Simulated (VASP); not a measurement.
# TiMo59S119 (a cell with a defect) in VASP: further runs

The runs below take TiMo59S119 (a cell with a defect) through single point, with PBE.

Everything below comes from runs of VASP 6.6.1. Logs are shortened: lines on timing, memory, paths and dates and some standing lists are left out, and cuts for length are marked.

## Step 1: The cell of the first run

The cell holds a defect, 179 atoms: a = 15.612 Å, b = 16.224 Å, c = 12.083 Å, α = 90.00°, β = 90.00°, γ = 90.00°.

## Step 2: Single point, PBE

The input, INCAR:

```
PREC     = Accurate       # precision mode
ENCUT    = 400            # plane-wave cutoff, eV
EDIFF    = 1E-6           # SCF threshold, eV
ISMEAR   = -1             # smearing method
SIGMA    = 0.01           # smearing width, eV
LREAL    = Auto         
LASPH    = T              # aspherical terms in the spheres
NELM     = 120            # most SCF steps
ALGO     = Normal         # electronic algorithm
ISIF     = 2              # what is computed and relaxed
LWAVE    = F              # write WAVECAR
LCHARG   = F              # write CHGCAR
GGA      = PE             # functional
NBANDS   = 871            # bands
GGA_COMPAT= F            
LUSENCCL = F
```

The input, KPOINTS:

```
regular mesh
0
Gamma
  1 1 1
```

The input, POSCAR:

```
TiMo59S119
1.0
   15.6116446600      0.0000001400      0.0000000000
   -0.0000001500     16.2240970400      0.0000000000
    0.0000000000      0.0000000000     12.0827026900
Mo S Ti
59 119 1
Direct
   -0.0000853188      0.2217618639      0.2514837183
    0.0999171479      0.0552796858      0.2515447146
   -0.0001303503      0.1111560782      0.7513769256
    0.0998052464      0.2777932710      0.7512703269
    0.0006090379      0.5557419299      0.2510675863
    0.0994223281      0.3886148468      0.2510663448
[... 171 lines left out ...]
    0.9005214664      0.9442472414      0.1211593166
    0.6093416350      0.5502311095      0.2492770928
```

Potentials or basis: VASP PAW PBE potentials, release 64 (Mo_sv, S, Ti_sv).

On the command line:

```sh
$ cat potpaw_PBE.64/Mo_sv/POTCAR potpaw_PBE.64/S/POTCAR potpaw_PBE.64/Ti_sv/POTCAR > POTCAR
$ mpirun -np 1 vasp_gam > vasp.out
```

OUTCAR:

```text
PREC = Accurate
   ENCUT = 400
   EDIFF = 1E-6
   ISMEAR = -1
   LREAL = Auto
   LASPH = T
   NELM = 120
   ISIF = 2
   GGA = PE

 ion  position               nearest neighbor table
   1  1.000  0.222  0.251-  67 2.39  63 2.39 162 2.39 158 2.39  66 2.39  62 2.39  48 3.11  13 3.12
                            49 3.12   2 3.12   6 3.12  53 3.12
   2  0.100  0.055  0.252-  90 2.39  86 2.39  66 2.39  62 2.39  83 2.39  79 2.39  49 3.12   9 3.12
                            13 3.12  21 3.12  14 3.12   1 3.12
   3  1.000  0.111  0.751- 156 2.39 160 2.39  61 2.39  64 2.39  65 2.39  60 2.39   4 3.12  15 3.12
                            50 3.12  59 3.12  51 3.12  12 3.12
   4  0.100  0.278  0.751-  84 2.39  60 2.39  88 2.39  64 2.39  73 2.39  69 2.39  51 3.12   3 3.12
                            19 3.12   7 3.12  15 3.12  16 3.12
   5  0.001  0.556  0.251-  71 2.39  75 2.39 166 2.39 170 2.39  70 2.40  74 2.40  52 3.09  17 3.10
                            10 3.12  57 3.12   6 3.12  53 3.13
   6  0.099  0.389  0.251-  94 2.39  98 2.39  74 2.39  70 2.39  67 2.39  63 2.39  53 3.11   5 3.12
                             1 3.12  18 3.12  13 3.13  17 3.13
   7  1.000  0.444  0.751-  68 2.39  69 2.39  73 2.39 164 2.39 168 2.39  72 2.39  51 3.12  19 3.12
                             4 3.12  54 3.12   8 3.12  55 3.12
   8  0.100  0.611  0.751-  68 2.39  96 2.39  77 2.39  92 2.39  72 2.39  81 2.39  19 3.12  23 3.12
                             7 3.12  11 3.12  55 3.12  20 3.13
   9  0.000  0.889  0.252-  82 2.39  83 2.39  79 2.39  78 2.39 178 2.39 174 2.39   2 3.12  57 3.12
[... 25 lines left out ...]
  22  0.302  0.721  0.250- 106 2.39 129 2.40  99 2.40 102 2.40 125 2.40  95 2.40  34 3.08  29 3.08
                            17 3.13  33 3.13  10 3.14  21 3.15
  23  0.200  0.778  0.751-  77 2.39 100 2.39 105 2.39  81 2.39 104 2.39 101 2.39   8 3.12  24 3.12
                            12 3.12  20 3.12  35 3.12  11 3.13
  24  0.300  0.944  0.751- 127 2.39 100 2.39 123 2.39  85 2.39 104 2.39  89 2.39  36 3.12  23 3.12
                            15 3.12  12 3.12  27 3.12  35 3.13
  25  0.399  0.222  0.251- 114 2.39 110 2.39 115 2.39 111 2.39  91 2.39  87 2.39  18 3.11  14 3.11
                            26 3.12  13 3.12  30 3.13  37 3.14
  26  0.500  0.056  0.251- 126 2.39 130 2.39 137 2.39 133 2.39 114 2.39 110 2.39  37 3.11  25 3.12
                            33 3.12  44 3.12  14 3.13  38 3.13
  27  0.400  0.111  0.751-  85 2.39 113 2.39 109 2.39 108 2.39 112 2.39  89 2.39  16 3.12  39 3.12
                            36 3.12  15 3.12  28 3.12  24 3.12
  28  0.500  0.278  0.751- 131 2.39 108 2.39 120 2.39 135 2.39 117 2.39 112 2.39  31 3.12  40 3.12
                            16 3.12  42 3.12  39 3.12  27 3.12
  29  0.395  0.554  0.248- 122 2.28  95 2.36  99 2.36 121 2.37 118 2.39  17 3.05  22 3.08  18 3.08
                            30 3.13  34 3.25
  30  0.499  0.389  0.251- 118 2.39 115 2.39 111 2.39 121 2.40 145 2.40 141 2.41  18 3.11  25 3.13
                           179 3.13  29 3.13  41 3.14  37 3.15
  31  0.400  0.445  0.751- 117 2.39  93 2.39 120 2.39  97 2.39 116 2.40 119 2.40  20 3.11  32 3.12
                            42 3.12  28 3.12  19 3.12  16 3.13
  32  0.500  0.611  0.751- 139 2.39 116 2.39 124 2.39 143 2.39 119 2.39 128 2.39  42 3.12  43 3.12
                            20 3.12  35 3.12  31 3.12  46 3.12
  33  0.399  0.890  0.250- 107 2.39 125 2.39 130 2.39 103 2.39 126 2.40 129 2.41  34 3.06  21 3.10
                            14 3.11  26 3.12  22 3.13  44 3.15
  34  0.499  0.727  0.248- 122 2.28 125 2.36 129 2.36 153 2.37 149 2.39  33 3.06  22 3.08  44 3.08
                            45 3.13  29 3.25
  35  0.400  0.778  0.751- 105 2.39 101 2.39 123 2.39 127 2.39 124 2.39 128 2.40  46 3.12  32 3.12
                            20 3.12  23 3.12  36 3.13  24 3.13
  36  0.500  0.945  0.751- 123 2.39 147 2.39 127 2.39 151 2.39 109 2.39 113 2.39  47 3.12  27 3.12
                            24 3.12  39 3.12  46 3.13  35 3.13
  37  0.600  0.222  0.251- 137 2.39 133 2.39 134 2.39 138 2.39 111 2.39 115 2.40  41 3.09  26 3.11
                            38 3.11  48 3.12  25 3.14  30 3.15
  38  0.700  0.055  0.251- 150 2.39 154 2.39 161 2.39 157 2.39 137 2.39 133 2.39  44 3.11  48 3.11
                            37 3.11  56 3.12  49 3.12  26 3.13
  39  0.600  0.111  0.751- 132 2.39 113 2.39 109 2.39 131 2.39 136 2.39 135 2.39  40 3.12  27 3.12
                            28 3.12  36 3.12  50 3.12  47 3.12
  40  0.700  0.278  0.751- 144 2.39 140 2.39 131 2.39 135 2.39 155 2.39 159 2.39  54 3.12  39 3.12
                            28 3.12  51 3.12  50 3.12  42 3.12
  41  0.700  0.386  0.250- 138 2.38 134 2.39 141 2.39 169 2.40 165 2.40 145 2.41 179 3.02  37 3.09
                            48 3.10  53 3.12  30 3.14  52 3.19
  42  0.600  0.445  0.751- 120 2.39 117 2.39 140 2.39 144 2.39 139 2.39 143 2.40  32 3.12  43 3.12
                            31 3.12  28 3.12  54 3.12  40 3.12
  43  0.700  0.611  0.751- 163 2.39 152 2.39 148 2.39 167 2.39 139 2.39 143 2.40  42 3.12  32 3.12
[... 150 lines left out ...]
 177  0.800  0.778  0.122-  56 2.39  45 2.39  57 2.39
 178  0.901  0.944  0.121-  56 2.39  49 2.39   9 2.39
 179  0.609  0.550  0.249- 122 2.27 145 2.36 146 2.36 141 2.36 142 2.36  52 3.02  41 3.02  30 3.13
                            45 3.13

  LATTYP: Found a simple orthorhombic cell.
 ALAT       =    12.0827026900
 B/A-ratio  =     1.2920656132
 C/A-ratio  =     1.3427539729

  Lattice vectors:

 A1 = (   0.0000000000,   0.0000000000,  12.0827026900)
[... 47 lines left out ...]
    15.611644660 16.224097040 12.082702690     0.064054750  0.061636712  0.082762940

  position of ions in fractional coordinates (direct lattice)
     0.999914681  0.221761864  0.251483718
     0.099917148  0.055279686  0.251544715
     0.999869650  0.111156078  0.751376926
     0.099805246  0.277793271  0.751270327
     0.000609038  0.555741930  0.251067586
     0.099422328  0.388614847  0.251066345
[... 103 lines left out ...]
     0.399793946  0.111034959  0.381558424
     0.499810251  0.277829695  0.380305559
   k-points           NKPTS =      1   k-points in BZ     NKDIM =      1   number of bands    NBANDS=    871
   number of dos      NEDOS =    301   number of ions     NIONS =    179
   total plane-waves  NPLWV = 933120
   dimension x,y,z NGX =   108 NGY =  108 NGZ =   80
   dimension x,y,z NGXF=   216 NGYF=  216 NGZF=  160
   ions per type =              59 119   1
   NGX,Y,Z   is equivalent  to a cutoff of  11.50, 11.07, 11.01 a.u.
   NGXF,Y,Z  is equivalent  to a cutoff of  23.00, 22.13, 22.01 a.u.
 SYSTEM =  unknown system
   PREC   = accura    normal or accurate (medium, high low for compatibility)
   ISTART =      0    job   : 0-new  1-cont  2-samecut
   ICHARG =      2    charge: 1-file 2-atom 10-const
   ISPIN  =      1    spin polarized calculation?
   LNONCOLLINEAR =      F non collinear calculations
   LSORBIT =      F    spin-orbit coupling
   LASPH  =      T    aspherical Exc in radial PAW
   ENCUT  =  400.0 eV  29.40 Ry    5.42 a.u.  25.46 26.46 19.70*2*pi/ulx,y,z
   NELM   =    120;   NELMIN=  2; NELMDL= -5     # of ELM steps
   EDIFF  = 0.1E-05   stopping-criterion for ELM
   LREAL  =      T    real-space projection
   EDIFFG = 0.1E-04   stopping-criterion for IOM
   NSW    =      0    number of steps for IOM
   IBRION =     -1    ionic relax: 0-MD 1-quasi-New 2-CG
   NFREE  =      0    steps in history (QN), initial steepest desc. (CG)
   ISIF   =      2    stress and relaxation
   ISYM   =      2    0-nonsym 1-usesym 2-fastsym
   POTIM  = 0.5000    time-step for ionic-motion
   TEBEG  =    0.0;   TEEND  =   0.0 temperature during run
   PSTRESS=    0.0 pullay stress
   NELECT =    1552.0000    total number of electrons
   NUPDOWN=      -1.0000    fix difference up-down
   EMIN   =  10.00;   EMAX   =-10.00  energy-range for DOS
   EFERMI =   0.00;   METHOD = LEGACY
   ISMEAR =    -1;   SIGMA  =   0.01  broadening in eV -4-tet -1-fermi 0-gaus
   EFERMI_NEDOS =   21; number of points for ismear=-14 and -15
   IALGO  =     38    algorithm
   IMIX   =      4    mixing-type and parameters
     AMIX     =   0.40;   BMIX     =  1.00
     AMIX_MAG =   1.60;   BMIX_MAG =  1.00
  volume/ion in A,a.u.               =      17.10       115.38
  Fermi-wavevector in a.u.,A,eV,Ry     =   1.305512  2.467061 23.189259  1.704362
  Thomas-Fermi vector in A             =   2.436376
   LORBIT       =      0    0 simple, 1 ext, 2 COOP (PROOUT), +10 PAW based schemes
   GGA     = PE    functional components
   LHFCALC =     F    Hartree Fock is set to
   AEXX    =    0.0000 exact exchange contribution
   IVDW    =     0    specifies the selected vdW correction
   LEPSILON=     F    determine dielectric tensor
   LRPA    =     F    only Hartree local field effects (RPA)
 non-spin polarized calculation
  energy-cutoff  :      400.00
  volume of cell :     3060.37
 maximum number of plane-waves:     27791
 NGX is ok and might be reduce to   108
   NGX = 51   NGY = 53   NGZ = 39

 number of electron    1552.0000325 magnetization

 Free energy of the ion-electron system (eV)
  ---------------------------------------------------
  ext. energy  EPLUGINS =         0.00000000
  ---------------------------------------------------
  free energy    TOTEN  =     -1293.95316472 eV

  energy without entropy =    -1293.95311092  energy(sigma->0) =    -1293.95313782

 E-fermi :   8.0756     XC(G=0): -11.0687

 val. band max:        7.9865751047   @ k =   0.0000   0.0000   0.0000
 cond. band min:       8.1646609943   @ k =   0.0000   0.0000   0.0000
 fundamental gap:      0.1780858897
 Fermi energy:         8.0756180481

 k-point     1 :       0.0000    0.0000    0.0000
  band No.  band energies     occupation
      1     -53.4714      2.00000
      2     -53.4602      2.00000
      3     -53.4578      2.00000
      4     -53.4575      2.00000
      5     -53.4560      2.00000
      6     -53.4469      2.00000
[... 780 lines left out ...]
    787       9.1668      0.00000
    788       9.2007      0.00000
 [bands above 788 left out]

------------------------ aborting loop because EDIFF is reached ----------------------------------------

  FORCE on cell =-STRESS in cart. coord.  units (eV):
  Direction    XX          YY          ZZ          XY          YZ          ZX
  --------------------------------------------------------------------------------------
  -------------------------------------------------------------------------------------
  Total      129.0113288    129.4031802     87.1288571     -0.1043039     -0.1609170      0.2953958
  in kB       67.5406364     67.7457804     45.6141218     -0.0546057     -0.0842440      0.1546470
  external PRESSURE =      60.3001795 kB  Pullay stress =       0.0000000 kB

 VOLUME and BASIS-vectors are now :
 -----------------------------------------------------------------------------
  energy-cutoff  :      400.00
  volume of cell :     3060.37
      direct lattice vectors                 reciprocal lattice vectors
    15.611644660  0.000000140  0.000000000     0.064054750  0.000000001 -0.000000000
    -0.000000150 16.224097040  0.000000000    -0.000000001  0.061636712  0.000000000
     0.000000000  0.000000000 12.082702690     0.000000000 -0.000000000  0.082762940

 POSITION                                       TOTAL-FORCE (eV/Angst)
 -----------------------------------------------------------------------------------
     15.61031      3.59789      3.03860         0.000496      0.004605     -0.001467
      1.55987      0.89686      3.03934         0.003416      0.007051     -0.000454
     15.60961      1.80341      9.07866         0.000344     -0.000301     -0.003841
      1.55812      4.50694      9.07738         0.000469     -0.000130     -0.005052
      0.00951      9.01641      3.03358         0.005039     -0.002152     -0.010672
      1.55215      6.30492      3.03356         0.011203      0.008247     -0.008687
[... 171 lines left out ...]
     14.05862     15.31956      1.46393        -0.003873     -0.002009      0.015524
      9.51282      8.92700      3.01194        -0.277743      0.162475      0.056663
 -----------------------------------------------------------------------------------
    total drift:                                0.002392     -0.001200     -0.002869

  FREE ENERGIE OF THE ION-ELECTRON SYSTEM (eV)
  ---------------------------------------------------
  free  energy   TOTEN  =     -1293.9531647155 eV

  energy  without entropy=    -1293.9531109205  energy(sigma->0) =    -1293.95313782
```

Run time: 7.1 min. Hardware: 1 × NVIDIA H100 80GB with 1 thread of AMD EPYC 7R13 (Zen 3), shared host; peak memory 2.5 GiB.

Results:

```yaml
Free_energy: -1293.9532 eV
Pressure: 6.0 GPa
Largest_force: 1.003 eV/Å
```

Stress tensor (GPa, compression positive):
```
 6.75 -0.01  0.02
-0.01  6.77 -0.01
 0.02 -0.01  4.56
```

Levels at points of the mesh, in eV from the Fermi level:
```csv
k point,band 772,band 773,band 774,band 775,band 776,band 777,band 778,band 779,band 780,band 781
"(0.00, 0.00, 0.00)",-0.77,-0.63,-0.57,-0.47,-0.09,0.09,0.65,0.83,0.85,0.93
```

Caveat: the k points lie up to 0.52 Å⁻¹ apart.

## Step 3: Single point, PBE

The input, INCAR:

```
PREC = Accurate
ENCUT = 400
EDIFF = 1E-6
ISMEAR = -1
SIGMA = 0.01
LREAL = Auto
LASPH = T
NELM = 120
ALGO = Normal
ISIF = 2
LWAVE = F
LCHARG = T
GGA = PE
LELF = T
LVHAR = T
NELECT = 1550.0
NBANDS = 871
GGA_COMPAT = F
LUSENCCL = F
```

The input, KPOINTS:

```
Automatic mesh
0
Gamma
  1 1 1
```

The input, POSCAR:

```
TiMo59S119
1.0
   15.6116446600      0.0000001400      0.0000000000
   -0.0000001500     16.2240970400      0.0000000000
    0.0000000000      0.0000000000     12.0827026900
Mo S Ti
59 119 1
Direct
   -0.0000725719      0.2215099547      0.2500874248
    0.0997593810      0.0552831374      0.2500641684
   -0.0000953765      0.1112336172      0.7501141286
    0.0998808950      0.2778968823      0.7500961691
    0.0009357812      0.5557286164      0.2500489400
    0.0991159543      0.3884178559      0.2502181902
[... 171 lines left out ...]
    0.9004145590      0.9440199252      0.1196866328
    0.6232046202      0.5424820186      0.2553103456
```

Potentials or basis: VASP PAW PBE potentials, release 64 (Mo_sv, S, Ti_sv).

On the command line:

```sh
$ cat potpaw_PBE.64/Mo_sv/POTCAR potpaw_PBE.64/S/POTCAR potpaw_PBE.64/Ti_sv/POTCAR > POTCAR
$ mpirun -np 1 vasp_gam > vasp.out
```

It took 9.2 min on 1 × NVIDIA H100 80GB with 1 thread of AMD EPYC 7R13 (Zen 3), shared host; peak memory 2.5 GiB.

It converged, with:

```
Free energy   : -1308.8090 eV
Largest force : 2.143 eV/Å
```

Levels at points of the mesh, in eV from the Fermi level:
```
           k point  band 773  band 774  band 775  band 776  band 777  band 778
(0.00, 0.00, 0.00)     -0.43     -0.29     -0.21      0.21      0.50      0.91
```

Caveat: the k points lie up to 0.52 Å⁻¹ apart; the cell carries a net charge on a neutralising background, which shifts energy and pressure; the cell is charged against a uniform background, so pressure and absolute levels hang on convention.

## Step 4: Single point, PBE

The input, INCAR:

```
SYSTEM = TiMo59S119
PREC     = Accurate       ! precision mode
ENCUT    = 400            ! plane-wave cutoff, eV
EDIFF    = 1E-6           ! SCF threshold, eV
ISMEAR   = -1             ! smearing method
SIGMA    = 0.01           ! smearing width, eV
LREAL    = Auto         
LASPH    = .TRUE.         ! aspherical terms in the spheres
NELM     = 120            ! most SCF steps
ALGO     = Normal         ! electronic algorithm
ISIF     = 2              ! what is computed and relaxed
LWAVE    = .FALSE.        ! write WAVECAR
LCHARG   = .TRUE.         ! write CHGCAR
GGA      = PE             ! functional
LELF     = .TRUE.         ! ELF
LVHAR    = .TRUE.       
NELECT   = 1550.0       
NBANDS   = 871            ! bands
GGA_COMPAT= .FALSE.      
LUSENCCL = .FALSE.
```

The input, KPOINTS:

```
regular mesh
0
G
  1 1 1
  0 0 0
```

The input, POSCAR:

```
TiMo59S119
1.0
   15.6116446600      0.0000001400      0.0000000000
   -0.0000001500     16.2240970400      0.0000000000
    0.0000000000      0.0000000000     12.0827026900
Mo S Ti
59 119 1
Direct
   -0.0000732765      0.2215106327      0.2509508905
    0.0997601497      0.0552815349      0.2509759677
   -0.0000967216      0.1112331241      0.7509137842
    0.0998792937      0.2778962043      0.7509342266
    0.0009327706      0.5557291095      0.2509813473
    0.0991128156      0.3884183490      0.2508206217
[... 171 lines left out ...]
    0.9004888625      0.9440662144      0.1205537401
    0.6232067340      0.5424729580      0.2457277214
```

On the command line:

```sh
$ cat potpaw_PBE.64/Mo_sv/POTCAR potpaw_PBE.64/S/POTCAR potpaw_PBE.64/Ti_sv/POTCAR > POTCAR
$ mpirun -np 1 vasp_gam > vasp.out
```

It took 8.7 min on 1 × NVIDIA H100 80GB with 1 thread of AMD EPYC 7R13 (Zen 3), shared host; peak memory 2.5 GiB.

Results (log left out):

```
Free energy   : -1308.8066 eV
Largest force : 2.145 eV/Å
```

Levels at points of the mesh, in eV from the Fermi level:
```tsv
k point	band 773	band 774	band 775	band 776	band 777	band 778
(0.00, 0.00, 0.00)	-0.43	-0.29	-0.21	0.21	0.50	0.91
```

Caveat: the k points lie up to 0.52 Å⁻¹ apart; the cell carries a net charge on a neutralising background, which shifts energy and pressure; the cell is charged against a uniform background, so pressure and absolute levels hang on convention.

## Step 5: Single point, PBE

The input, INCAR:

```
PREC = Accurate
ENCUT = 400
EDIFF = 1E-6
ISMEAR = -1
SIGMA = 0.01
LREAL = Auto
LASPH = T
NELM = 120
ALGO = Normal
ISIF = 2
LWAVE = F
LCHARG = T
GGA = PE
LELF = T
LVHAR = T
NBANDS = 871
GGA_COMPAT = F
LUSENCCL = F
```

The input, KPOINTS:

```
regular mesh
0
Gamma
  1 1 1
```

The input, POSCAR:

```
TiMo59S119
1.0
   15.6116446600      0.0000001400      0.0000000000
   -0.0000001500     16.2240970400      0.0000000000
    0.0000000000      0.0000000000     12.0827026900
Mo S Ti
59 119 1
Direct
    0.0000779568      0.2223058079      0.2496903282
    0.1001889963      0.0557445498      0.2499785087
   -0.0000017925      0.1111632897      0.7506717026
    0.1000314237      0.2778215006      0.7507457754
    0.0006062836      0.5560549828      0.2500394223
    0.1003022483      0.3893326680      0.2497192124
[... 171 lines left out ...]
    0.8999081421      0.9438777909      0.1203581713
    0.5983960875      0.5562988741      0.2572944216
```

On the command line:

```sh
$ cat potpaw_PBE.64/Mo_sv/POTCAR potpaw_PBE.64/S/POTCAR potpaw_PBE.64/Ti_sv/POTCAR > POTCAR
$ mpirun -np 1 vasp_gam > vasp.out
```

Run time: 8.3 min. Hardware: 1 × NVIDIA H100 80GB with 1 thread of AMD EPYC 7R13 (Zen 3), shared host; peak memory 2.5 GiB.

Results (log left out):

* Free energy: -1294.4043 eV
* Pressure: 5.8 GPa
* Largest force: 0.017 eV/Å

Stress tensor (GPa, compression positive):
```
 6.57 -0.02  0.01
-0.02  6.57  0.00
 0.01  0.00  4.36
```

Levels at points of the mesh, in eV from the Fermi level:
```csv
k point,band 774,band 775,band 776,band 777,band 778,band 779
"(0.00, 0.00, 0.00)",-0.36,-0.32,-0.13,0.13,0.92,0.93
```

Caveat: the k points lie up to 0.52 Å⁻¹ apart.
